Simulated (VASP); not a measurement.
# ZnS (P6_3mc) in VASP: single point with HSE06

Aim: the single point of ZnS with HSE06.

Program: VASP 6.6.1. These are calculated values, not measurements. Logs are shortened: lines on timing, memory, paths and dates and some standing lists are left out, and cuts for length are marked.

## 1. The cell of the first run

The structure is hexagonal, space group P6_3mc (No. 186). Conventional cell: a = 3.846 Å, b = 3.846 Å, c = 6.307 Å, α = 90.00°, β = 90.00°, γ = 120.00°. Within 3.1 Å of Zn (site symmetry 3m) lie 4 S at 2.36 Å. Within 3.1 Å of S (site symmetry 3m) lie 4 Zn at 2.36 Å.

## 2. Single point, HSE06

POSCAR reads:

```
ZnS
1.0
    3.8455552834      0.0000000000      0.0000000000
   -1.9227776417      3.3303485671      0.0000000000
    0.0000000000      0.0000000000      6.3070879111
Zn S
2 2
Direct
    0.6666666667      0.3333333333      0.6454184368
    0.3333333333      0.6666666667      0.1454184368
    0.6666666667      0.3333333333      0.0198731322
    0.3333333333      0.6666666667      0.5198731322
```

INCAR.step1 reads:

```
PREC = Accurate
ENCUT = 520
EDIFF = 1E-5
ISMEAR = 0
SIGMA = 0.02
LREAL = False
LASPH = True
NELM = 80
ALGO = Normal
ISIF = 2
LWAVE = True
NBANDS = 26
GGA = PE
KPAR = 4
```

INCAR.step2 reads:

```
PREC = Accurate
ENCUT = 520
EDIFF = 1E-7
ISMEAR = 0
SIGMA = 0.02
LREAL = False
LASPH = True
NELM = 80
ALGO = Normal
ISIF = 2
LWAVE = False
LCHARG = True
GGA = PE
LHFCALC = True
HFSCREEN = 0.2079
PRECFOCK = Normal
LVHAR = True
NBANDS = 26
ISTART = 1
KPAR = 4
```

KPOINTS reads:

```
regular mesh
0
Gamma
  6 6 4
```

Potentials or basis: VASP PAW PBE potentials, release 64 (Zn, S).

Run with:

```sh
$ cat potpaw_PBE.64/Zn/POTCAR potpaw_PBE.64/S/POTCAR > POTCAR
$ cp INCAR.step1 INCAR
$ mpirun -np 4 vasp_std > vasp.out
$ cp INCAR.step2 INCAR
$ mpirun -np 4 vasp_std > vasp.out
```

OUTCAR:

```text
PREC = Accurate
   ENCUT = 520
   EDIFF = 1E-7
   ISMEAR = 0
   LREAL = False
   LASPH = True
   NELM = 80
   ISIF = 2
   GGA = PE
   LHFCALC = True
   HFSCREEN = 0.2079
   PRECFOCK = Normal
   ISTART = 1

 ion  position               nearest neighbor table
   1  0.667  0.333  0.645-   4 2.36   4 2.36   4 2.36   3 2.36
   2  0.333  0.667  0.145-   3 2.36   3 2.36   3 2.36   4 2.36
   3  0.667  0.333  0.020-   2 2.36   2 2.36   2 2.36   1 2.36
   4  0.333  0.667  0.520-   1 2.36   1 2.36   1 2.36   2 2.36

  LATTYP: Found a hexagonal cell.
 ALAT       =     3.8455552834
 C/A-ratio  =     1.6400980993

  Lattice vectors:

 A1 = (   3.8455552834,   0.0000000000,   0.0000000000)
 A2 = (  -1.9227776417,   3.3303485671,   0.0000000000)
 A3 = (   0.0000000000,   0.0000000000,   6.3070879111)

Analysis of symmetry for initial positions (statically):
=====================================================================
 Subroutine PRICEL returns:
 Original cell was already a primitive cell.

 Routine SETGRP: Setting up the symmetry group for a
 hexagonal supercell.

 Subroutine GETGRP returns: Found 12 space group operations
 (whereof  6 operations were pure point group operations)
 out of a pool of 24 trial point group operations.

The static configuration has the point symmetry C_3v.
 The point group associated with its full space group is C_6v.

Analysis of symmetry for dynamics (positions and initial velocities):
=====================================================================
 Subroutine PRICEL returns:
 Original cell was already a primitive cell.

 Routine SETGRP: Setting up the symmetry group for a
 hexagonal supercell.

 Subroutine GETGRP returns: Found 12 space group operations
 (whereof  6 operations were pure point group operations)
 out of a pool of 24 trial point group operations.

The dynamic configuration has the point symmetry C_3v.
 The point group associated with its full space group is C_6v.

 Subroutine INISYM returns: Found 12 space group operations
 (whereof  6 operations are pure point group operations),
 and found     1 'primitive' translations

----------------------------------------------------------------------------------------

                                     Primitive cell

  volume of cell :      80.7751

  direct lattice vectors                    reciprocal lattice vectors
     3.845555283  0.000000000  0.000000000     0.260040469  0.150134435  0.000000000
    -1.922777642  3.330348567  0.000000000     0.000000000  0.300268870  0.000000000
     0.000000000  0.000000000  6.307087911     0.000000000  0.000000000  0.158551778

  length of vectors
     3.845555283  3.845555283  6.307087911     0.300268870  0.300268870  0.158551778

  position of ions in fractional coordinates (direct lattice)
     0.666666667  0.333333333  0.645418437
     0.333333333  0.666666667  0.145418437
     0.666666667  0.333333333  0.019873132
     0.333333333  0.666666667  0.519873132

  ion indices of the primitive-cell ions
   primitive index   ion index
                 1           1
                 2           2
                 3           3
                 4           4

----------------------------------------------------------------------------------------

 KPOINTS: regular mesh

Automatic generation of k-mesh.
 Grid dimensions read from file:
 generate k-points for:    6    6    4

 Generating k-lattice:

  Cartesian coordinates                     Fractional coordinates (reciprocal lattice)
     0.043340078  0.025022406  0.000000000     0.166666667  0.000000000  0.000000000
     0.000000000  0.050044812  0.000000000     0.000000000  0.166666667  0.000000000
     0.000000000  0.000000000  0.039637944     0.000000000  0.000000000  0.250000000

  Length of vectors
     0.050044812  0.050044812  0.039637944

  Shift w.r.t. Gamma in fractional coordinates (k-lattice)
     0.000000000  0.000000000  0.000000000

 Subroutine IBZKPT returns following result:
 ===========================================

 Found     21 irreducible k-points:

 Following reciprocal coordinates:
            Coordinates               Weight
  0.000000  0.000000  0.000000      1.000000
  0.166667  0.000000  0.000000      6.000000
  0.333333  0.000000  0.000000      6.000000
  0.500000 -0.000000  0.000000      3.000000
  0.166667  0.166667  0.000000      6.000000
  0.333333  0.166667  0.000000     12.000000
[... 13 lines left out ...]
  0.333333  0.166667  0.500000     12.000000
  0.333333  0.333333  0.500000      2.000000
   k-points           NKPTS =     21   k-points in BZ     NKDIM =    144   number of bands    NBANDS=     26
   number of dos      NEDOS =    301   number of ions     NIONS =      4
   total plane-waves  NPLWV =  43200
   dimension x,y,z NGX =    30 NGY =   30 NGZ =   48
   dimension x,y,z NGXF=    60 NGYF=   60 NGZF=   96
   ions per type =               2   2
   NGX,Y,Z   is equivalent  to a cutoff of  12.97, 12.97, 12.65 a.u.
   NGXF,Y,Z  is equivalent  to a cutoff of  25.94, 25.94, 25.30 a.u.
 SYSTEM =  unknown system
   PREC   = accura    normal or accurate (medium, high low for compatibility)
   ISTART =      1    job   : 0-new  1-cont  2-samecut
   ICHARG =      0    charge: 1-file 2-atom 10-const
   ISPIN  =      1    spin polarized calculation?
   LNONCOLLINEAR =      F non collinear calculations
   LSORBIT =      F    spin-orbit coupling
   LASPH  =      T    aspherical Exc in radial PAW
   ENCUT  =  520.0 eV  38.22 Ry    6.18 a.u.   7.15  7.15 11.73*2*pi/ulx,y,z
   NELM   =     80;   NELMIN=  2; NELMDL=  0     # of ELM steps
   EDIFF  = 0.1E-06   stopping-criterion for ELM
   LREAL  =      F    real-space projection
   EDIFFG = 0.1E-05   stopping-criterion for IOM
   NSW    =      0    number of steps for IOM
   IBRION =     -1    ionic relax: 0-MD 1-quasi-New 2-CG
   NFREE  =      0    steps in history (QN), initial steepest desc. (CG)
   ISIF   =      2    stress and relaxation
   ISYM   =      3    0-nonsym 1-usesym 2-fastsym
   POTIM  = 0.5000    time-step for ionic-motion
   TEBEG  =    0.0;   TEEND  =   0.0 temperature during run
   PSTRESS=    0.0 pullay stress
   NELECT =      36.0000    total number of electrons
   NUPDOWN=      -1.0000    fix difference up-down
   EMIN   =  10.00;   EMAX   =-10.00  energy-range for DOS
   EFERMI =   0.00;   METHOD = LEGACY
   ISMEAR =     0;   SIGMA  =   0.02  broadening in eV -4-tet -1-fermi 0-gaus
   EFERMI_NEDOS =   21; number of points for ismear=-14 and -15
   IALGO  =     38    algorithm
   IMIX   =      1    mixing-type and parameters
     AMIX     =   0.40;   BMIX     =  1.00
     AMIX_MAG =   1.60;   BMIX_MAG =  1.00
  volume/ion in A,a.u.               =      20.19       136.27
  Fermi-wavevector in a.u.,A,eV,Ry     =   1.250498  2.363099 21.276057  1.563746
  Thomas-Fermi vector in A             =   2.384490
   LORBIT       =      0    0 simple, 1 ext, 2 COOP (PROOUT), +10 PAW based schemes
   GGA     = PE    functional components
   LHFCALC =     T    Hartree Fock is set to
   PRECFOCK=normal    Normal, Fast or Accurate (Low or Medium for compatibility)
   ENCUT4O =  -1.0   cutoff for four orbital integrals eV
   NKREDX  =     1    reduce k-point grid by
   NKREDY  =     1    reduce k-point grid by
   NKREDZ  =     1    reduce k-point grid by
   AEXX    =    0.2500 exact exchange contribution
   HFSCREEN=    0.2079 screening length (either q_TF or 0.3 A-1)
   HFSCREENC=   0.2079 screening length for correlation (either q_TF or 0.3 A-1)
   ENCUTFOCK=  -1.0 apply spherical cutoff to Coloumb kernel
   IVDW    =     0    specifies the selected vdW correction
   LEPSILON=     F    determine dielectric tensor
   LRPA    =     F    only Hartree local field effects (RPA)
 non-spin polarized calculation
 Gauss-broadening in eV      SIGMA  =   0.02
  energy-cutoff  :      520.00
  volume of cell :       80.78
 maximum number of plane-waves:      2208
 NGX is ok and might be reduce to    30

 number of electron      36.0000027 magnetization

 Free energy of the ion-electron system (eV)
  ---------------------------------------------------
  ext. energy  EPLUGINS =         0.00000000
  ---------------------------------------------------
  free energy    TOTEN  =       -16.74132766 eV

  energy without entropy =      -16.74132766  energy(sigma->0) =      -16.74132766

 E-fermi :   1.3164     XC(G=0):  -7.8813

 val. band max:        1.1964565266   @ k =   0.0000   0.0000   0.0000
 cond. band min:       4.4777344577   @ k =   0.0000   0.0000   0.0000
 fundamental gap:      3.2812779311
 Fermi energy:         1.3163567822

 k-point     1 :       0.0000    0.0000    0.0000
  band No.  band energies     occupation
      1     -12.9899      2.00000
      2     -12.0440      2.00000
      3      -6.5882      2.00000
      4      -6.5758      2.00000
      5      -6.5758      2.00000
      6      -6.5026      2.00000
[... 18 lines left out ...]
     25      10.2185      0.00000
     26      11.7098      0.00000

 k-point     2 :       0.1667    0.0000    0.0000
  band No.  band energies     occupation
      1     -12.8021      2.00000
      2     -11.9452      2.00000
      3      -6.5656      2.00000
      4      -6.5476      2.00000
      5      -6.5452      2.00000
      6      -6.4707      2.00000
[... 18 lines left out ...]
     25      10.6500      0.00000
     26      11.0530      0.00000

 k-point     3 :       0.3333    0.0000    0.0000
  band No.  band energies     occupation
      1     -12.3565      2.00000
      2     -11.7703      2.00000
      3      -6.5258      2.00000
      4      -6.4977      2.00000
      5      -6.4492      2.00000
      6      -6.3683      2.00000
[... 18 lines left out ...]
     25      11.0965      0.00000
     26      12.2700      0.00000

 k-point     4 :       0.5000   -0.0000    0.0000
  band No.  band energies     occupation
      1     -12.0549      2.00000
      2     -11.7335      2.00000
      3      -6.5179      2.00000
      4      -6.4826      2.00000
      5      -6.3409      2.00000
      6      -6.3268      2.00000
[... 18 lines left out ...]
     25      11.4463      0.00000
     26      14.0137      0.00000

 k-point     5 :       0.1667    0.1667    0.0000
  band No.  band energies     occupation
      1     -12.4818      2.00000
      2     -11.8081      2.00000
      3      -6.5230      2.00000
      4      -6.5132      2.00000
      5      -6.4691      2.00000
      6      -6.4208      2.00000
[... 18 lines left out ...]
     25      11.0269      0.00000
     26      11.3986      0.00000

 k-point     6 :       0.3333    0.1667    0.0000
  band No.  band energies     occupation
      1     -12.0679      2.00000
      2     -11.7275      2.00000
      3      -6.5221      2.00000
      4      -6.4633      2.00000
      5      -6.3543      2.00000
      6      -6.3343      2.00000
[... 340 lines left out ...]
 k-point    18 :       0.5000   -0.0000    0.5000
  band No.  band energies     occupation
      1     -11.8842      2.00000
      2     -11.8842      2.00000
      3      -6.4990      2.00000
      4      -6.4990      2.00000
      5      -6.4023      2.00000
      6      -6.4023      2.00000
[... 18 lines left out ...]
     25      11.7069      0.00000
     26      11.7069      0.00000

 k-point    19 :       0.1667    0.1667    0.5000
  band No.  band energies     occupation
      1     -12.1550      2.00000
      2     -12.1550      2.00000
      3      -6.4876      2.00000
      4      -6.4876      2.00000
      5      -6.4566      2.00000
      6      -6.4566      2.00000
[... 18 lines left out ...]
     25      10.8991      0.00000
     26      10.8991      0.00000

 k-point    20 :       0.3333    0.1667    0.5000
  band No.  band energies     occupation
      1     -11.8884      2.00000
      2     -11.8884      2.00000
      3      -6.4707      2.00000
      4      -6.4707      2.00000
      5      -6.4097      2.00000
      6      -6.4097      2.00000
[... 18 lines left out ...]
     25      11.6288      0.00000
     26      11.6288      0.00000

 k-point    21 :       0.3333    0.3333    0.5000
  band No.  band energies     occupation
      1     -11.7980      2.00000
      2     -11.7980      2.00000
      3      -6.4340      2.00000
      4      -6.4340      2.00000
      5      -6.4181      2.00000
      6      -6.4181      2.00000
[... 18 lines left out ...]
     25      12.1760      0.00000
     26      12.1760      0.00000

------------------------ aborting loop because EDIFF is reached ----------------------------------------

  FORCE on cell =-STRESS in cart. coord.  units (eV):
  Direction    XX          YY          ZZ          XY          YZ          ZX
  --------------------------------------------------------------------------------------
  -------------------------------------------------------------------------------------
  Total       -0.3527874     -0.3527874     -0.4180794      0.0000000      0.0000000      0.0000000
  in kB       -6.9975496     -6.9975496     -8.2926197      0.0000000      0.0000000      0.0000000
  external PRESSURE =      -7.4292396 kB  Pullay stress =       0.0000000 kB

 VOLUME and BASIS-vectors are now :
 -----------------------------------------------------------------------------
  energy-cutoff  :      520.00
  volume of cell :       80.78
      direct lattice vectors                 reciprocal lattice vectors
     3.845555283  0.000000000  0.000000000     0.260040469  0.150134435  0.000000000
    -1.922777642  3.330348567  0.000000000     0.000000000  0.300268870  0.000000000
     0.000000000  0.000000000  6.307087911     0.000000000  0.000000000  0.158551778

 POSITION                                       TOTAL-FORCE (eV/Angst)
 -----------------------------------------------------------------------------------
      1.92278      1.11012      4.07071         0.000000     -0.000000     -0.005900
     -0.00000      2.22023      0.91717        -0.000000      0.000000     -0.005900
      1.92278      1.11012      0.12534         0.000000     -0.000000      0.005900
     -0.00000      2.22023      3.27889        -0.000000     -0.000000      0.005900
 -----------------------------------------------------------------------------------
    total drift:                               -0.000000      0.000000     -0.000989

  FREE ENERGIE OF THE ION-ELECTRON SYSTEM (eV)
  ---------------------------------------------------
  free  energy   TOTEN  =       -16.7413276625 eV

  energy  without entropy=      -16.7413276625  energy(sigma->0) =      -16.74132766
```

Run time: 50 min. Hardware: 4 MPI ranks of Intel Xeon 6975P-C (Granite Rapids), shared host; peak memory 0.35 GiB.

Results:

```yaml
Free_energy: -16.7413 eV
Pressure: -0.7 GPa
Largest_force: 0.006 eV/Å
Band_gap_on_the_k_mesh: 3.28 eV
```

Forces in eV/Å, atoms in the order of the input:
```
Zn   0.000  0.000 -0.006
Zn   0.000  0.000 -0.006
S    0.000  0.000  0.006
S    0.000  0.000  0.006
```

Caveat: the PAW data sets were made with another functional, which shifts forces and pressure a little.
